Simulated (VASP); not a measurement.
A run of VASP 6.6.1 is set up as follows.

File INCAR:

```
PREC = Accurate
ENCUT = 500
EDIFF = 1E-6
ISMEAR = 0
SIGMA = 0.05
LREAL = False
LASPH = True
NELM = 200
ALGO = Normal
ISIF = 2
LWAVE = False
LCHARG = True
GGA = PE
LELF = True
LVHAR = True
NBANDS = 15
GGA_COMPAT = False
LMAXMIX = 6
```

File KPOINTS:

```
regular mesh
0
Gamma
  6 6 4
```

The input POSCAR:

```
AcP
1.0
    4.3639266753      0.0000000000      0.0000000000
   -2.1819633377      3.7792713611      0.0000000000
    0.0000000000      0.0000000000      3.9861317002
Ac P
1 1
Direct
    0.0000000000      0.0000000000      0.0000000000
    0.6666666667      0.3333333333      0.5000000000
```

Potentials or basis: VASP PAW PBE potentials, release 64 (Ac, P).

Run with:

```console
$ cat potpaw_PBE.64/Ac/POTCAR potpaw_PBE.64/P/POTCAR > POTCAR
$ mpirun -np 1 vasp_std > vasp.out
```

Question: Estimate the pressure.

Answer: -3.1 GPa.

Question: Predict the band gap on the k mesh.

Answer: 0.24 eV (least direct gap 0.26 eV).

Caveat: the cell stands under tension; spin-orbit coupling is left out, which moves the levels of the heavy elements. A k mesh can miss the band edges.

Cost: the PBE single point behind this (2 atoms in its input) took 44 s on one MPI rank of Intel Xeon 8259CL. The host was shared with other jobs.
